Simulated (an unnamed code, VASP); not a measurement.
## Li2O in VASP and in the unnamed code

File INCAR:

```
SYSTEM = Li2O
PREC = Accurate ; ENCUT = 650
EDIFF = 1E-8 ; ISMEAR = -1
SIGMA = 0.03 ; LREAL = .False.
LASPH = .True. ; NELM = 120
ALGO = Normal ; ISIF = 2
LWAVE = .False. ; LCHARG = .False.
GGA = PS ; LEFG = .True.
NBANDS = 13 ; GGA_COMPAT = .False.
```

KPOINTS

```
regular mesh
0
Gamma
  9 9 9
  0 0 0
```

POSCAR

```
Li2O
1.0
    0.0461900000      2.3325950000      2.3325950000
    2.3325950000      0.0461900000      2.3325950000
    2.3325950000      2.3325950000      0.0461900000
Li O
2 1
Direct
    0.2500000000      0.2500000000      0.2500000000
    0.7500000000      0.7500000000      0.7500000000
    0.0000000000      0.0000000000      0.0000000000
```

Input for the unnamed code:

```yaml
crystal:
  lattice:
    - [0.04619, 2.332595, 2.332595]
    - [2.332595, 0.04619, 2.332595]
    - [2.332595, 2.332595, 0.04619]
  atoms:
    - { symbol: Li, position: [0.25, 0.25, 0.25] }
    - { symbol: Li, position: [0.75, 0.75, 0.75] }
    - { symbol: O, position: [0.0, 0.0, 0.0] }
kpoints:
  mp_grid: { grid: [9, 9, 9] }
scf:
  occupations: { method: fermi_dirac, width: 0.03 }
hamiltonian:
  xc: pbesol
  pseudopotentials: { kind: all_electron, datasets: crystal }
output:
  forces: true
  stress: true
  eigenvalues: true
  efg: { contact_densities: true }
```

Change from the starting cell: equal xy, yz and zx shear strains of +2 %, crystal datasets.

Alike in both runs: task electric field gradients; functional PBEsol; k mesh 9 × 9 × 9; occupations fermi-dirac, width 0.03 eV; no spin polarisation.

|  | VASP | unnamed code |
| --- | --- | --- |
| version | VASP 6.6.1 | unnamed code |
| potentials or method | VASP PAW PBE potentials, release 64 (Li_sv, O), cutoff 650 eV | all-electron PAW with datasets made for the crystal, scalar-relativistic |

VASP gave:

```
gap on the k mesh at the Fermi level (eV)                     : 4.90
pressure (GPa)                                                : -2.1
traceless stress, the component that is largest in VASP (GPa) : -1.06
rms of the force components (eV/Å)                            : 0.001
size of Vzz on the site where it differs most (V/Å²)          : 6.5
```

Task: Which values does the unnamed code return?

Result: gap on the k mesh at the Fermi level (eV): 4.91; pressure (GPa): -2.0; traceless stress, the component that is largest in VASP (GPa): -1.03; rms of the force components (eV/Å): 0.005; size of Vzz on the site where it differs most (V/Å²): 6.2.

VASP's potentials were made for PBE, not for PBEsol. Atom by atom the forces differ by 0.003 eV/Å (rms over components). The unnamed code ran all-electron here, and VASP with PAW potentials.

Run times:

- unnamed code: 8.2 s of wall time on 1 thread of an Arm Neoverse V1, started by `dft run input.yaml --threads 1 --pin off --max-ram 4096MiB --backend cpu --events-out ev --progress --plain --runs-dir out`.

Each run was timed once on a host shared with other jobs, which can slow it. A time includes anything else that the run computed. The unnamed code was a development build.
